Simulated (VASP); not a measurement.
# MoSeS in VASP: single point with PBE+D3(BJ)

Aim: the single point of MoSeS with PBE+D3(BJ).

Program: VASP 6.6.1. These are calculated values, not measurements. Logs are shortened: lines on timing, memory, paths and dates and some standing lists are left out, and cuts for length are marked.

**1. The cell of the first run**

The cell holds a slab with vacuum, 3 atoms: a = 3.174 Å, b = 3.174 Å, c = 24.219 Å, α = 90.00°, β = 90.00°, γ = 120.00°.

**2. Single point, PBE+D3(BJ)**

INCAR

```
ALGO = Normal
DIPOL = 0.5 0.5 0.257
EDIFF = 1E-6
ENCUT = 400
GGA = PE
GGA_COMPAT = False
IDIPOL = 3
ISIF = 2
ISMEAR = 0
IVDW = 12
LASPH = True
LCHARG = False
LDIPOL = True
LREAL = False
LWAVE = False
NBANDS = 20
NELM = 120
NELMDL = -8
PREC = Accurate
SIGMA = 0.1
```

KPOINTS

```
k-points
0
Gamma
  12 12 1
```

POSCAR

```
MoSeS
1.0
    3.1742274613      0.0000000000      0.0000000000
   -1.5871137307      2.7489616189      0.0000000000
    0.0000000000      0.0000000000     24.2186764588
Mo S Se
1 1 1
Direct
    0.0000000000      0.0000000000      0.2600773621
    0.3333333333      0.6666666667      0.3245155962
    0.6666666667      0.3333333333      0.1858070158
```

Potentials or basis: VASP PAW PBE potentials, release 64 (Mo_sv, S, Se).

The run is started by

```console
> cat potpaw_PBE.64/Mo_sv/POTCAR potpaw_PBE.64/S/POTCAR potpaw_PBE.64/Se/POTCAR > POTCAR
> mpirun -np 1 vasp_std > vasp.out
```

OUTCAR:

```text
EDIFF = 1E-6
   ENCUT = 400
   GGA = PE
   ISIF = 2
   ISMEAR = 0
   IVDW = 12
   LASPH = True
   LREAL = False
   NELM = 120
   NELMDL = -8
   PREC = Accurate
 IVDW          = 12

 ion  position               nearest neighbor table
   1  0.000  0.000  0.260-   2 2.41   2 2.41   2 2.41   3 2.57   3 2.57   3 2.57
   2  0.333  0.667  0.325-   1 2.41   1 2.41   1 2.41
   3  0.667  0.333  0.186-   1 2.57   1 2.57   1 2.57

  LATTYP: Found a hexagonal cell.
 ALAT       =     3.1742274613
 C/A-ratio  =     7.6297860673

  Lattice vectors:

 A1 = (   3.1742274613,   0.0000000000,   0.0000000000)
 A2 = (  -1.5871137307,   2.7489616189,   0.0000000000)
 A3 = (   0.0000000000,   0.0000000000,  24.2186764588)

Analysis of symmetry for initial positions (statically):
=====================================================================
 Subroutine PRICEL returns:
 Original cell was already a primitive cell.

 Routine SETGRP: Setting up the symmetry group for a
 hexagonal supercell.

 Subroutine GETGRP returns: Found  6 space group operations
 (whereof  6 operations were pure point group operations)
 out of a pool of 24 trial point group operations.

The static configuration has the point symmetry C_3v.

Analysis of symmetry for dynamics (positions and initial velocities):
=====================================================================
 Subroutine PRICEL returns:
 Original cell was already a primitive cell.

 Routine SETGRP: Setting up the symmetry group for a
 hexagonal supercell.

 Subroutine GETGRP returns: Found  6 space group operations
 (whereof  6 operations were pure point group operations)
 out of a pool of 24 trial point group operations.

The dynamic configuration has the point symmetry C_3v.

 Subroutine INISYM returns: Found  6 space group operations
 (whereof  6 operations are pure point group operations),
 and found     1 'primitive' translations

----------------------------------------------------------------------------------------

                                     Primitive cell

  volume of cell :     211.3280

  direct lattice vectors                    reciprocal lattice vectors
     3.174227461  0.000000000  0.000000000     0.315037285  0.181886861  0.000000000
    -1.587113731  2.748961619  0.000000000     0.000000000  0.363773722  0.000000000
     0.000000000  0.000000000 24.218676459     0.000000000  0.000000000  0.041290448

  length of vectors
     3.174227461  3.174227461 24.218676459     0.363773722  0.363773722  0.041290448

[... 82 lines left out ...]
   ISIF   =      2    stress and relaxation
   ISYM   =      2    0-nonsym 1-usesym 2-fastsym
   POTIM  = 0.5000    time-step for ionic-motion
   TEBEG  =    0.0;   TEEND  =   0.0 temperature during run
   PSTRESS=    0.0 pullay stress
   NELECT =      26.0000    total number of electrons
   NUPDOWN=      -1.0000    fix difference up-down
   EMIN   =  10.00;   EMAX   =-10.00  energy-range for DOS
   EFERMI =   0.00;   METHOD = LEGACY
   ISMEAR =     0;   SIGMA  =   0.10  broadening in eV -4-tet -1-fermi 0-gaus
   EFERMI_NEDOS =   21; number of points for ismear=-14 and -15
   IALGO  =     38    algorithm
   IMIX   =      4    mixing-type and parameters
     AMIX     =   0.40;   BMIX     =  1.00
     AMIX_MAG =   1.60;   BMIX_MAG =  1.00
  volume/ion in A,a.u.               =      70.44       475.37
  Fermi-wavevector in a.u.,A,eV,Ry     =   0.814230  1.538671  9.020253  0.662970
  Thomas-Fermi vector in A             =   1.924099
   LORBIT       =      0    0 simple, 1 ext, 2 COOP (PROOUT), +10 PAW based schemes
   GGA     = PE    functional components
   LHFCALC =     F    Hartree Fock is set to
   AEXX    =    0.0000 exact exchange contribution
   IVDW    =    12    specifies the selected vdW correction
   LEPSILON=     F    determine dielectric tensor
   LRPA    =     F    only Hartree local field effects (RPA)
 non-spin polarized calculation
 Gauss-broadening in eV      SIGMA  =   0.10
  energy-cutoff  :      400.00
  volume of cell :      211.33
 maximum number of plane-waves:      3871
 NGX is ok and might be reduce to    24
   NGX = 11   NGY = 11   NGZ = 79

 dipolmoment           0.000000      0.000000     -0.000011 electrons x Angstroem

 number of electron      26.0000001 magnetization

 dipolmoment           0.000000      0.000000      0.030329 electrons x Angstroem

 Free energy of the ion-electron system (eV)
  ---------------------------------------------------
  ext. energy  EPLUGINS =         0.00000000
  ---------------------------------------------------
  free energy    TOTEN  =       -20.13991345 eV

  energy without entropy =      -20.13635639  energy(sigma->0) =      -20.13813492

 E-fermi :  -1.5271     XC(G=0):  -3.3366

 val. band max:       -1.7195264060   @ k =   0.2500   0.2500   0.0000
 cond. band min:      -1.4526944160   @ k =   0.2500   0.2500   0.0000
 fundamental gap:      0.2668319900
 Fermi energy:        -1.5271199181

 k-point     1 :       0.0000    0.0000    0.0000
  band No.  band energies     occupation
      1     -63.1798      2.00000
      2     -37.2954      2.00000
      3     -37.1340      2.00000
      4     -37.1340      2.00000
      5     -16.6964      2.00000
      6     -15.5541      2.00000
[... 426 lines left out ...]
     19       6.3899      0.00000
     20       6.4635      0.00000

------------------------ aborting loop because EDIFF is reached ----------------------------------------

 vacuum level on the upper side and lower side of the slab       (xc-potential included)         0.298        -0.315

 Edisp (eV)   -1.01738

 E8    (eV) :    -0.4545

  FORCE on cell =-STRESS in cart. coord.  units (eV):
  Direction    XX          YY          ZZ          XY          YZ          ZX
  --------------------------------------------------------------------------------------
  -------------------------------------------------------------------------------------
  Total      -0.06092    -0.06092    -0.11017     0.00000     0.00000    -0.00000
  in kB      -0.46183    -0.46183    -0.83523     0.00000     0.00000    -0.00000
  external pressure =       -0.59 kB  Pullay stress =        0.00 kB

 VOLUME and BASIS-vectors are now :
 -----------------------------------------------------------------------------
  energy-cutoff  :      400.00
  volume of cell :      211.33
      direct lattice vectors                 reciprocal lattice vectors
     3.174227461  0.000000000  0.000000000     0.315037285  0.181886861  0.000000000
    -1.587113731  2.748961619  0.000000000     0.000000000  0.363773722  0.000000000
     0.000000000  0.000000000 24.218676459     0.000000000  0.000000000  0.041290448

 POSITION                                       TOTAL-FORCE (eV/Angst)
 -----------------------------------------------------------------------------------
      0.00000      0.00000      6.29873         0.000000     -0.000000      0.057273
     -0.00000      1.83264      7.85934        -0.000000     -0.000000     -0.026571
      1.58711      0.91632      4.50000         0.000000      0.000000     -0.030701
 -----------------------------------------------------------------------------------
    total drift:                               -0.000000      0.000000     -0.000056

  FREE ENERGIE OF THE ION-ELECTRON SYSTEM (eV)
  ---------------------------------------------------
  free  energy   TOTEN  =       -21.1572894478 eV

  energy  without entropy=      -21.1537323896  energy(sigma->0) =      -21.15551092

 vacuum level on the upper side and lower side of the slab         3.509         2.904
```

OSZICAR:

```text
N       E                     dE             d eps       ncg     rms          rms(c)
DAV:   1     0.125506947710E+03    0.12551E+03   -0.12073E+04  1056   0.822E+02
DAV:   2    -0.119347926959E+02   -0.13744E+03   -0.13544E+03  1068   0.197E+02
DAV:   3    -0.212586812936E+02   -0.93239E+01   -0.92525E+01  1012   0.465E+01
[... 19 lines left out ...]
DAV:  23    -0.201398974230E+02   -0.82057E-05   -0.11992E-07   708   0.146E-03    0.200E-03
DAV:  24    -0.201399094007E+02   -0.11978E-04   -0.39123E-07   724   0.193E-03    0.109E-03
DAV:  25    -0.201399117584E+02   -0.23577E-05   -0.50975E-08   644   0.797E-04    0.849E-04
DAV:  26    -0.201399130850E+02   -0.13266E-05   -0.28151E-08   580   0.500E-04    0.491E-04
DAV:  27    -0.201399134509E+02   -0.36593E-06   -0.56900E-09   576   0.282E-04
   1 F= -.21157289E+02 E0= -.21155511E+02  d E =-.355706E-02
```

It took 3.1 min on 1 thread of Intel Xeon 8259CL, shared host; peak memory 0.3 GiB.

What came out:

```
Free energy                : -21.1573 eV
Largest force              : 0.057 eV/Å
Band gap on the k mesh     : zero (bands 13 and 14 overlap by 0.07 eV)
Dispersion energy per atom : -0.339 eV
```

Forces on the atoms (eV/Å):
```
Mo   0.000  0.000  0.057
S    0.000  0.000 -0.027
Se   0.000  0.000 -0.031
```

Levels at points of the mesh, in eV from the Fermi level:
```csv
k point,band 9,band 10,band 11,band 12,band 13,band 14,band 15,band 16,band 17,band 18
"(0.00, 0.00, 0.00)",-3.40,-3.33,-1.17,-0.76,-0.76,0.48,0.48,3.33,3.33,3.88
"(0.50, 0.00, 0.00)",-4.79,-3.70,-2.91,-2.14,-1.17,1.29,1.67,3.29,3.84,4.97
```
